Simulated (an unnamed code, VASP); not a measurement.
**Ge: VASP beside the unnamed code**

```
Ge
1.0
     0.00000    2.81478    2.81478
     2.81478    0.00000    2.81478
     2.81478    2.81478    0.00000
Ge
2
Cartesian
  2.8148 2.8148 2.8148
  4.2222 4.2222 4.2222
```

Alike in both runs: task single point; functional LDA; k mesh 6 × 6 × 6; occupations fermi-dirac, width 0.05 eV; no spin polarisation.

|  | VASP | unnamed code |
| --- | --- | --- |
| version | VASP 6.6.1 | unnamed code |
| potentials or method | VASP PAW LDA potentials, release 64 (Ge_d), cutoff 520 eV | plane waves (420 eV) with PAW, scalar-relativistic |
| valence electrons in the cell | 28 | 28 |

The unnamed code gave:

| Property | Result |
| --- | --- |
| pressure (GPa) | -0.2 |

Question: Estimate VASP's values.

Answer: Pressure (GPa): 0.0.

LDA's correlation is that of Perdew and Zunger in VASP and of Perdew and Wang (1992) in the unnamed code.

Run times:

|  | VASP | unnamed code |
| --- | --- | --- |
| wall time | not given | 0.61 s |
| run on | 1 core | 2 threads |
| processor | Intel Xeon 8259CL | Arm Neoverse V1 |
| launch command | `mpirun -np 1 vasp_std > vasp.out` | `dft run input.yaml --threads 2 --pin off --max-ram 5120MiB --backend cpu --events-out ev --progress --plain --runs-dir out` |

Each run was timed once on a shared host, so it is rough. A time includes anything else that the run computed. The unnamed code was a development build. These times show the scale of the cost.
